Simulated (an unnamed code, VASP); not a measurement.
SbBr2N2: VASP beside the unnamed code

Contents of POSCAR:

```
SbBr2N2
1.0
    4.1834510000      4.1834510000      0.0000000000
    4.1834510000     -4.1834510000      0.0000000000
    0.0000000000      0.0000000000     -4.1834510000
Sb N Br
1 2 2
Direct
    0.0000000000      0.0000000000      0.0000000000
    0.2500000000      0.7500000000      0.0000000000
    0.7500000000      0.2500000000      0.0000000000
    0.2500000000      0.2500000000      0.5000000000
    0.7500000000      0.7500000000      0.5000000000
```

Contents of INCAR.step1:

```
ALGO = Normal
EDIFF = 1E-5
ENCUT = 770
GGA = PE
GGA_COMPAT = F
ISMEAR = -1
LASPH = T
LCHARG = F
LREAL = F
LWAVE = T
NBANDS = 28
NELM = 120
PREC = Accurate
SIGMA = 0.1
```

INCAR.step2

```
ALGO = Normal
EDIFF = 1E-6
ENCUT = 770
GGA_COMPAT = F
ISIF = 2
ISMEAR = -1
ISTART = 1
LASPH = T
LCHARG = T
LELF = T
LMIXTAU = T
LREAL = F
LVHAR = T
LWAVE = F
METAGGA = R2SCAN
NBANDS = 28
NELM = 120
PREC = Accurate
SIGMA = 0.1
```

KPOINTS

```
k-points
0
Gamma
  3 3 4
```

Input for the unnamed code:

```yaml
crystal:
  lattice:
    - [4.183451, 4.183451, 0.0]
    - [4.183451, -4.183451, 0.0]
    - [0.0, 0.0, -4.183451]
  atoms:
    - { symbol: Sb, position: [0.0, 0.0, 0.0] }
    - { symbol: "N", position: [0.25, 0.75, 0.0] }
    - { symbol: "N", position: [0.75, 0.25, 0.0] }
    - { symbol: Br, position: [0.25, 0.25, 0.5] }
    - { symbol: Br, position: [0.75, 0.75, 0.5] }
  symmetry: { tolerance: 0.0003 }
kpoints:
  mp_grid: { grid: [3, 3, 4], shift: [0, 0, 0] }
magnetization:
  spin_polarized: false
scf:
  occupations: { method: fermi_dirac }
  mixing: { preconditioner: none }
  eigensolver: { kind: davidson }
hamiltonian:
  pseudopotentials: { kind: paw }
  xc: r2scan
basis:
  ecutwfc: 500
output:
  forces: true
  stress: true
  eigenvalues: true
```

Alike in both runs: task single point; functional r2SCAN; k mesh 3 × 3 × 4; no spin polarisation.

|  | VASP | unnamed code |
| --- | --- | --- |
| version | VASP 6.6.1 | unnamed code |
| potentials or method | VASP PAW PBE potentials, release 64 (Sb_d_GW, N, Br) | PAW plane waves |
| plane-wave cutoff (eV) | 770 | 500 |
| occupations | fermi-dirac, width 0.1 eV | fermi-dirac |
| valence electrons in the cell | 39 | 39 |

The unnamed code gave:

```
gap on the k mesh at the Fermi level (eV)                     : none
pressure (GPa)                                                : -6.9
traceless stress, the component that is largest in VASP (GPa) : -4.14
rms of the force components (eV/Å)                            : 0.787
```

What did VASP give for the same quantities?

gap on the k mesh at the Fermi level (eV): none; pressure (GPa): -6.8; traceless stress, the component that is largest in VASP (GPa): -4.02; rms of the force components (eV/Å): 0.772.

VASP's potentials were made for PBE, not for r2SCAN. Atom by atom the forces differ by 0.016 eV/Å (rms over components). A gap of «none» marks a metal or a gap that the smearing closes.

The k mesh is coarse, so the values compare programs but aren't converged. Spin-orbit coupling is off throughout.
